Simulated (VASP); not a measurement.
Y, 1 atom in the cell. Symmetry: Fm-3m, No. 225, cubic system. Conventional cell: a = 5.064 Å, b = 5.064 Å, c = 5.064 Å, α = 90.00°, β = 90.00°, γ = 90.00°. Within 4.7 Å of Y (site symmetry m-3m) lie 12 Y at 3.58 Å. This isn't the form of Y at room conditions, which is hcp.

* Program: VASP 6.6.1
* Task: relaxation of cell and atoms
* Functional: PBE
* Potentials or basis: VASP PAW PBE potentials, release 64 (Y_sv)
* Cutoff: 500 eV
* k mesh: 14 × 14 × 14
* Occupations: fermi-dirac, width 0.05 eV
* Spin: non-collinear spin, zero start, spin-orbit coupling
* Starting moments: [[0.0, 0.0, 0.0]] μB
* Dipole correction: no
* Further INCAR settings: ALGO = Normal; EDIFF = 1e-07; IBRION = 2; EDIFFG = -0.005; NSW = 45; ISIF = 3

Potentials or basis: VASP PAW PBE potentials, release 64 (Y_sv).

Launch:

```console
$ cat potpaw_PBE.64/Y_sv/POTCAR > POTCAR
$ mpirun -np 1 vasp_ncl > vasp.out
```

Hardware: 1 thread of Intel(R) Xeon(R) Platinum 8488C (Sapphire Rapids) (shared host).

Q: Estimate the wall time of this run.

A: Wall time 6.7 min on 1 thread of Intel(R) Xeon(R) Platinum 8488C (Sapphire Rapids), with other jobs on the host, peak memory 0.32 GiB. Counts: scf iterations 32, k points 104, ion steps 3.
